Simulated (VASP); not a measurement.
# Mg2BeS3 in VASP: single point with PBEsol

Aim: the single point of Mg2BeS3 with PBEsol.

All numbers are computed with VASP 6.6.1; they aren't measurements. Logs are shortened: lines on timing, memory, paths and dates and some standing lists are left out, and cuts for length are marked.

## Step 1: The cell of the first run

The typed cell holds 6 atoms: a = 7.354 Å, b = 6.451 Å, c = 6.172 Å, α = 124.55°, β = 119.84°, γ = 28.69°.

## Step 2: Single point, PBEsol

INCAR

```
SYSTEM = Mg2BeS3
PREC = Accurate ; ENCUT = 600
EDIFF = 1E-6 ; ISMEAR = -1
SIGMA = 0.05 ; LREAL = .False.
LASPH = .True. ; NELM = 120
ALGO = Normal ; ISIF = 2
LWAVE = .False. ; LCHARG = .False.
GGA = PS ; NBANDS = 21
GGA_COMPAT = .False.
```

KPOINTS

```
regular mesh
0
Gamma
  6 6 4
  0 0 0
```

POSCAR

```
Mg2BeS3
1.0
    6.6098928048     -2.6292256351      1.8649034545
    6.2307920516      0.8546393575      1.4366791160
   -4.5802218225      0.0104232983      4.1377465884
Mg Be S
2 1 3
Direct
    0.6163440187      0.5540803671      0.8615455260
    0.6162111613      0.3014047027      0.1932331906
    0.1163193148      0.2054294427      0.5677317720
    1.1162075294      0.8343741971      0.5024952729
    0.6163049535      0.8895664788      0.7746511342
    0.1163478309      0.0808993400      0.1663521543
```

Potentials or basis: VASP PAW PBE potentials, release 64 (Mg, Be, S).

Run with:

```console
> cat potpaw_PBE.64/Mg/POTCAR potpaw_PBE.64/Be/POTCAR potpaw_PBE.64/S/POTCAR > POTCAR
> mpirun -np 1 vasp_std > vasp.out
```

OUTCAR:

```text
SYSTEM = Mg2BeS3
   PREC = Accurate
   ENCUT = 600
   EDIFF = 1E-6
   ISMEAR = -1
   LREAL = .False.
   LASPH = .True.
   NELM = 120
   ISIF = 2
   GGA = PS

 ion  position               nearest neighbor table
   1  0.616  0.554  0.862-   5 2.51   6 2.51   6 2.51   4 2.54   4 2.54   2 3.26   2 3.47
   2  0.616  0.301  0.193-   5 2.44   4 2.52   4 2.52   6 2.60   6 2.60   3 2.90   3 2.90   1 3.26
                             1 3.47
   3  0.116  0.205  0.568-   5 2.11   5 2.11   6 2.13   4 2.19   2 2.90   2 2.90
   4  0.116  0.834  0.502-   3 2.19   2 2.52   2 2.52   1 2.54   1 2.54
   5  0.616  0.890  0.775-   3 2.11   3 2.11   2 2.44   1 2.51
   6  0.116  0.081  0.166-   3 2.13   1 2.51   1 2.51   2 2.60   2 2.60

  LATTYP: Found a triclinic cell.
 ALAT       =     9.5642220306
 B/A-ratio  =     0.3691358214
 C/A-ratio  =     1.1684444645
 COS(alpha) =     0.0000168777
 COS(beta)  =     0.6006907599
 COS(gamma) =     0.7382678161

  Lattice vectors:

 A1 = (   6.9889935580,  -6.1130906277,   2.2931277930)
 A2 = (   0.3791007532,  -3.4838649926,   0.4282243385)
 A3 = (  10.8110138741,   0.8442160592,  -2.7010674724)

Analysis of symmetry for initial positions (statically):
=====================================================================
 Subroutine PRICEL returns:
 Original cell was already a primitive cell.

 Routine SETGRP: Setting up the symmetry group for a
 triclinic supercell.

 Subroutine GETGRP returns: Found  1 space group operations
 (whereof  1 operations were pure point group operations)
 out of a pool of  2 trial point group operations.

The static configuration has the point symmetry C_1 .

Analysis of symmetry for dynamics (positions and initial velocities):
=====================================================================
 Subroutine PRICEL returns:
 Original cell was already a primitive cell.

 Routine SETGRP: Setting up the symmetry group for a
 triclinic supercell.

 Subroutine GETGRP returns: Found  1 space group operations
 (whereof  1 operations were pure point group operations)
 out of a pool of  2 trial point group operations.

The dynamic configuration has the point symmetry C_1 .

 Subroutine INISYM returns: Found  1 space group operations
 (whereof  1 operations are pure point group operations),
 and found     1 'primitive' translations

----------------------------------------------------------------------------------------

                                     Primitive cell

  volume of cell :     115.7830

  direct lattice vectors                    reciprocal lattice vectors
     6.609892805 -2.629225635  1.864903455     0.030412992 -0.279503548  0.034369335
     6.230792052  0.854639357  1.436679116     0.094128774  0.309991500  0.103413662
    -4.580221823  0.010423298  4.137746588    -0.046390017  0.018340615  0.190280444

  length of vectors
     7.354004027  6.451141364  6.172478223     0.283246244  0.340072554  0.196710598

  position of ions in fractional coordinates (direct lattice)
     0.616344019  0.554080367  0.861545526
     0.616211161  0.301404703  0.193233191
     0.116319315  0.205429443  0.567731772
     0.116207529  0.834374197  0.502495273
     0.616304953  0.889566479  0.774651134
     0.116347831  0.080899340  0.166352154

  ion indices of the primitive-cell ions
   primitive index   ion index
                 1           1
                 2           2
                 3           3
                 4           4
                 5           5
                 6           6

----------------------------------------------------------------------------------------

 KPOINTS: regular mesh

Automatic generation of k-mesh.
 Grid dimensions read from file:
 generate k-points for:    6    6    4

 Generating k-lattice:

  Cartesian coordinates                     Fractional coordinates (reciprocal lattice)
     0.005068832 -0.046583925  0.005728222     0.166666667 -0.000000000  0.000000000
     0.015688129  0.051665250  0.017235610     0.000000000  0.166666667 -0.000000000
    -0.011597504  0.004585154  0.047570111     0.000000000  0.000000000  0.250000000

  Length of vectors
     0.047207707  0.056678759  0.049177650

  Shift w.r.t. Gamma in fractional coordinates (k-lattice)
     0.000000000  0.000000000  0.000000000

 Subroutine IBZKPT returns following result:
 ===========================================

 Found     76 irreducible k-points:

 Following reciprocal coordinates:
            Coordinates               Weight
  0.000000  0.000000  0.000000      1.000000
  0.166667  0.000000 -0.000000      2.000000
  0.333333  0.000000 -0.000000      2.000000
  0.500000  0.000000 -0.000000      1.000000
 -0.000000  0.166667  0.000000      2.000000
 -0.333333 -0.166667  0.000000      2.000000
[... 16 lines left out ...]
  0.166667  0.000000 -0.250000      2.000000
  0.333333  0.000000  0.250000      2.000000
 [... further k-points ...]
   k-points           NKPTS =     76   k-points in BZ     NKDIM =     76   number of bands    NBANDS=     21
   number of dos      NEDOS =    301   number of ions     NIONS =      6
   total plane-waves  NPLWV = 162000
   dimension x,y,z NGX =    60 NGY =   54 NGZ =   50
   dimension x,y,z NGXF=   120 NGYF=  108 NGZF=  100
   ions per type =               2   1   3
   NGX,Y,Z   is equivalent  to a cutoff of  13.56, 13.92, 13.47 a.u.
   NGXF,Y,Z  is equivalent  to a cutoff of  27.13, 27.83, 26.93 a.u.
 SYSTEM =  Mg2BeS3
   PREC   = accura    normal or accurate (medium, high low for compatibility)
   ISTART =      0    job   : 0-new  1-cont  2-samecut
   ICHARG =      2    charge: 1-file 2-atom 10-const
   ISPIN  =      1    spin polarized calculation?
   LNONCOLLINEAR =      F non collinear calculations
   LSORBIT =      F    spin-orbit coupling
   LASPH  =      T    aspherical Exc in radial PAW
   ENCUT  =  600.0 eV  44.10 Ry    6.64 a.u.  14.69 12.88 12.33*2*pi/ulx,y,z
   NELM   =    120;   NELMIN=  2; NELMDL= -5     # of ELM steps
   EDIFF  = 0.1E-05   stopping-criterion for ELM
   LREAL  =      F    real-space projection
   EDIFFG = 0.1E-04   stopping-criterion for IOM
   NSW    =      0    number of steps for IOM
   IBRION =     -1    ionic relax: 0-MD 1-quasi-New 2-CG
   NFREE  =      0    steps in history (QN), initial steepest desc. (CG)
   ISIF   =      2    stress and relaxation
   ISYM   =      2    0-nonsym 1-usesym 2-fastsym
   POTIM  = 0.5000    time-step for ionic-motion
   TEBEG  =    0.0;   TEEND  =   0.0 temperature during run
   PSTRESS=    0.0 pullay stress
   NELECT =      24.0000    total number of electrons
   NUPDOWN=      -1.0000    fix difference up-down
   EMIN   =  10.00;   EMAX   =-10.00  energy-range for DOS
   EFERMI =   0.00;   METHOD = LEGACY
   ISMEAR =    -1;   SIGMA  =   0.05  broadening in eV -4-tet -1-fermi 0-gaus
   EFERMI_NEDOS =   21; number of points for ismear=-14 and -15
   IALGO  =     38    algorithm
   IMIX   =      4    mixing-type and parameters
     AMIX     =   0.40;   BMIX     =  1.00
     AMIX_MAG =   1.60;   BMIX_MAG =  1.00
  volume/ion in A,a.u.               =      19.30       130.22
  Fermi-wavevector in a.u.,A,eV,Ry     =   0.968866  1.830891 12.771806  0.938701
  Thomas-Fermi vector in A             =   2.098871
   LORBIT       =      0    0 simple, 1 ext, 2 COOP (PROOUT), +10 PAW based schemes
   GGA     = PS    functional components
   LHFCALC =     F    Hartree Fock is set to
   AEXX    =    0.0000 exact exchange contribution
   IVDW    =     0    specifies the selected vdW correction
   LEPSILON=     F    determine dielectric tensor
   LRPA    =     F    only Hartree local field effects (RPA)
 non-spin polarized calculation
  energy-cutoff  :      600.00
  volume of cell :      115.78
 maximum number of plane-waves:      3886
   NGX = 29   NGY = 25   NGZ = 25

 number of electron      24.0000000 magnetization

 Free energy of the ion-electron system (eV)
  ---------------------------------------------------
  ext. energy  EPLUGINS =         0.00000000
  ---------------------------------------------------
  free energy    TOTEN  =       -27.65574806 eV

  energy without entropy =      -27.65574806  energy(sigma->0) =      -27.65574806

 E-fermi :   3.3097     XC(G=0):  -8.9616

 val. band max:        2.2647621840   @ k =   0.0000   0.0000   0.0000
 cond. band min:       4.9640686232   @ k =   0.5000   0.0000  -0.0000
 fundamental gap:      2.6993064392
 Fermi energy:         3.3096594057

 k-point     1 :       0.0000    0.0000    0.0000
  band No.  band energies     occupation
      1     -10.3894      2.00000
      2      -9.0963      2.00000
      3      -8.8064      2.00000
      4      -2.4248      2.00000
      5      -1.7242      2.00000
      6      -0.4780      2.00000
[... 13 lines left out ...]
     20       9.8134      0.00000
     21      10.2766      0.00000

 k-point     2 :       0.1667    0.0000   -0.0000
  band No.  band energies     occupation
      1     -10.2072      2.00000
      2      -9.0243      2.00000
      3      -8.6933      2.00000
      4      -2.2361      2.00000
      5      -1.5262      2.00000
      6      -0.5247      2.00000
[... 13 lines left out ...]
     20      10.1410      0.00000
     21      10.5913      0.00000

 k-point     3 :       0.3333    0.0000   -0.0000
  band No.  band energies     occupation
      1      -9.7341      2.00000
      2      -8.9498      2.00000
      3      -8.4406      2.00000
      4      -1.8690      2.00000
      5      -1.6877      2.00000
      6      -1.2232      2.00000
[... 13 lines left out ...]
     20      10.6986      0.00000
     21      11.0007      0.00000

 k-point     4 :       0.5000    0.0000   -0.0000
  band No.  band energies     occupation
      1      -9.2933      2.00000
      2      -9.0973      2.00000
      3      -8.2972      2.00000
      4      -2.0959      2.00000
      5      -1.9408      2.00000
      6      -1.3618      2.00000
[... 13 lines left out ...]
     20      10.7166      0.00000
     21      11.0808      0.00000

 k-point     5 :      -0.0000    0.1667    0.0000
  band No.  band energies     occupation
      1     -10.1606      2.00000
      2      -9.0750      2.00000
      3      -8.7126      2.00000
      4      -2.3070      2.00000
      5      -1.4754      2.00000
      6      -0.4977      2.00000
[... 13 lines left out ...]
     20       9.8306      0.00000
     21      10.5099      0.00000

 k-point     6 :      -0.3333   -0.1667    0.0000
  band No.  band energies     occupation
      1     -10.1606      2.00000
      2      -9.0750      2.00000
      3      -8.7126      2.00000
      4      -2.3070      2.00000
      5      -1.4754      2.00000
      6      -0.4977      2.00000
[... 13 lines left out ...]
     20       9.8309      0.00000
     21      10.5099      0.00000

 k-point     7 :       0.1667    0.1667    0.0000
  band No.  band energies     occupation
      1     -10.3399      2.00000
      2      -9.1534      2.00000
      3      -8.8283      2.00000
      4      -2.5045      2.00000
      5      -1.6064      2.00000
      6      -0.3772      2.00000
[... 13 lines left out ...]
     20       9.9372      0.00000
     21      10.5623      0.00000
[... 291 lines left out ...]
      1     -10.1466      2.00000
      2      -9.3717      2.00000
      3      -8.8930      2.00000
      4      -2.6616      2.00000
      5      -1.0831      2.00000
      6      -0.0463      2.00000
[... 13 lines left out ...]
     20       9.4952      0.00000
     21      10.3577      0.00000

 k-point    21 :       0.0000   -0.0000    0.2500
  band No.  band energies     occupation
      1     -10.2284      2.00000
      2      -9.2188      2.00000
      3      -8.9523      2.00000
      4      -2.3501      2.00000
      5      -1.2233      2.00000
      6      -0.6413      2.00000
[... 13 lines left out ...]
     20       9.9771      0.00000
     21      10.8965      0.00000

 k-point    22 :       0.1667    0.0000    0.2500
  band No.  band energies     occupation
      1     -10.0539      2.00000
      2      -9.1242      2.00000
      3      -8.8395      2.00000
      4      -2.1735      2.00000
      5      -1.0482      2.00000
      6      -0.7094      2.00000
[... 13 lines left out ...]
     20      10.2525      0.00000
     21      10.3174      0.00000

 k-point    23 :       0.1667    0.0000   -0.2500
  band No.  band energies     occupation
      1     -10.0539      2.00000
      2      -9.1242      2.00000
      3      -8.8395      2.00000
      4      -2.1735      2.00000
      5      -1.0482      2.00000
      6      -0.7093      2.00000
[... 13 lines left out ...]
     20      10.2527      0.00000
     21      10.3174      0.00000

 k-point    24 :       0.3333    0.0000    0.2500
  band No.  band energies     occupation
      1      -9.6070      2.00000
      2      -8.9846      2.00000
      3      -8.5854      2.00000
      4      -2.0051      2.00000
      5      -1.6371      2.00000
      6      -1.1095      2.00000
[... 13 lines left out ...]
     20      10.5506      0.00000
     21      10.8797      0.00000

 [... further k-points ...]
[... 5 lines left out ...]
  --------------------------------------------------------------------------------------
  -------------------------------------------------------------------------------------
  Total       -0.0238871     -0.0438331     -0.0356502      0.0058992      0.0033303      0.0163559
  in kB       -0.3305447     -0.6065527     -0.4933187      0.0816320      0.0460833      0.2263289
  external PRESSURE =      -0.4768054 kB  Pullay stress =       0.0000000 kB

 VOLUME and BASIS-vectors are now :
 -----------------------------------------------------------------------------
  energy-cutoff  :      600.00
  volume of cell :      115.78
      direct lattice vectors                 reciprocal lattice vectors
     6.609892805 -2.629225635  1.864903455     0.030412992 -0.279503548  0.034369335
     6.230792052  0.854639357  1.436679116     0.094128774  0.309991500  0.103413662
    -4.580221823  0.010423298  4.137746588    -0.046390017  0.018340615  0.190280444

 POSITION                                       TOTAL-FORCE (eV/Angst)
 -----------------------------------------------------------------------------------
      3.58026     -1.13799      5.51031         0.006965      0.000751     -0.006941
      5.06603     -1.36055      2.38175         0.001376      0.000568      0.007722
     -0.55149     -0.12434      2.86119        -0.009974     -0.000097      0.001174
      3.66539      0.41279      3.49464        -0.011936     -0.002883     -0.004699
      6.06834     -0.85207      5.63268         0.003512      0.001884      0.016458
      0.51118     -0.23503      1.02153         0.010057     -0.000223     -0.013714
 -----------------------------------------------------------------------------------
    total drift:                                0.000242      0.000030     -0.000120

  FREE ENERGIE OF THE ION-ELECTRON SYSTEM (eV)
  ---------------------------------------------------
  free  energy   TOTEN  =       -27.6557480577 eV

  energy  without entropy=      -27.6557480576  energy(sigma->0) =      -27.65574806
```

It took 9.1 min on 1 thread of Oxide Virtual Turin-like, shared host; peak memory 0.49 GiB.

What came out:

```
Free energy            : -27.6557 eV
Pressure               : 0.0 GPa
Largest force          : 0.017 eV/Å
Band gap on the k mesh : 2.70 eV (least direct gap 3.03 eV)
```

Forces on the atoms (eV/Å):
```
Mg   0.007  0.001 -0.007
Mg   0.001  0.001  0.008
Be  -0.010  0.000  0.001
S   -0.012 -0.003 -0.005
S    0.004  0.002  0.016
S    0.010  0.000 -0.014
```

Levels at points of the mesh, in eV from the valence-band top:
```
           k point  band 8  band 9  band 10  band 11  band 12  band 13  band 14  band 15  band 16  band 17
(0.00, 0.00, 0.00)   -1.81   -0.36    -0.23    -0.10     0.00     3.48     4.40     6.31     6.52     6.86
(0.50, 0.00, 0.00)   -2.53   -1.78    -1.36    -1.27    -0.34     2.70     4.58     5.09     5.86     6.95
(0.00, 0.50, 0.00)   -1.93   -1.38    -1.26    -0.97    -0.25     3.62     4.16     5.33     5.61     6.15
(0.50, 0.50, 0.00)   -1.67   -0.78    -0.45    -0.42    -0.05     4.36     4.68     5.59     5.70     6.25
(0.00, 0.00, 0.50)   -1.63   -0.96    -0.37    -0.22    -0.19     4.31     4.46     5.23     5.81     6.10
(0.50, 0.00, 0.50)   -1.96   -1.65    -1.42    -1.34    -0.27     3.97     4.57     5.17     5.64     5.96
(0.00, 0.50, 0.50)   -2.44   -2.30    -1.22    -0.90    -0.63     3.91     4.75     5.02     5.08     5.66
(0.50, 0.50, 0.50)   -1.71   -1.03    -0.52    -0.34    -0.09     3.78     4.75     5.41     5.58     6.05
```

Caveat: the PAW data sets were made with another functional, which shifts forces and pressure a little. A k mesh can miss the band edges.
